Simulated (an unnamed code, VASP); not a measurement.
**Os: VASP beside the unnamed code**

POSCAR

```
Os
1.0
    2.7700791260      0.0000000000      0.0000000000
   -1.3850395630      2.3989588936      0.0000000000
    0.0000000000      0.0000000000      4.3765446767
Os
2
Direct
    0.6666666667      0.3333333333      0.7500000000
    0.3333333333      0.6666666667      0.2500000000
```

The input INCAR.step1:

```
ALGO = Normal
EDIFF = 1E-5
ENCUT = 520
GGA = PE
ISIF = 2
ISMEAR = -1
LASPH = T
LREAL = F
LWAVE = T
NBANDS = 15
NELM = 60
PREC = Accurate
SIGMA = 0.05
```

File INCAR.step2:

```
AEXX = 1.0
AGGAC = 0.0
ALDAC = 0.0
ALGO = Normal
EDIFF = 1E-7
ENCUT = 520
GGA = PE
ISIF = 2
ISMEAR = -1
ISTART = 1
LASPH = T
LCHARG = T
LELF = T
LHFCALC = T
LREAL = F
LVHAR = T
LWAVE = F
NBANDS = 15
NELM = 60
PREC = Accurate
PRECFOCK = Normal
SIGMA = 0.05
```

File KPOINTS:

```
k-points
0
Gamma
  6 6 3
```

input.yaml

```yaml
crystal:
  lattice:
    - [2.770079126, 0.0, 0.0]
    - [-1.385039563, 2.3989588936, 0.0]
    - [0.0, 0.0, 4.3765446767]
  atoms:
    - { symbol: Os, position: [0.6666666667, 0.3333333333, 0.75] }
    - { symbol: Os, position: [0.3333333333, 0.6666666667, 0.25] }
hamiltonian:
  xc: hf
  pseudopotentials: { kind: paw }
kpoints:
  mp_grid: { grid: [6, 6, 3] }
scf:
  occupations: { method: fermi_dirac, width: 0.05 }
output:
  forces: true
  stress: true
  eigenvalues: true
```

Alike in both runs: task single point; functional HF; k mesh 6 × 6 × 3; occupations fermi-dirac, width 0.05 eV; no spin polarisation.

```csv
,VASP,unnamed code
version,VASP 6.6.1,unnamed code
potentials or method,"VASP PAW PBE potentials, release 64 (Os)",unnamed-code PAW
plane-wave cutoff (eV),520,420
valence electrons in the cell,16,32
```

```tsv
	VASP	unnamed code	unnamed code less VASP
gap on the k mesh at the Fermi level (eV)	none	none	-
pressure (GPa)	-21.5	-24.7	-3.21
traceless stress, the component that is largest in VASP (GPa)	-7.94	-9.86	-1.916
```

VASP's potentials were made for PBE, not for HF. A gap of «none» marks a metal or a gap that the smearing closes. VASP's potentials hold 16 valence electrons a cell and the unnamed code's 32, so a difference there can come from the potentials and not from the codes.

The k mesh is coarse, so the values compare programs but aren't converged. Neither program's run includes spin-orbit coupling.

How long it took:

|  | VASP | unnamed code |
| --- | --- | --- |
| wall time | not given | 20 s |
| run on | 1 core | 2 threads |
| processor | Intel Xeon Platinum 8259CL (Skylake/Cascade Lake) | AMD EPYC 7B13 (Zen 3) |
| launch command | `mpirun -np 1 vasp_std > vasp.out` | `dft run input.yaml --threads 2 --pin off --max-ram 5632MiB --backend cpu --events-out ev --progress --plain --runs-dir out` |

Each time is that of a single run on a host shared with other jobs, which can slow it. A time includes anything else that the run computed. The unnamed code was a development build.
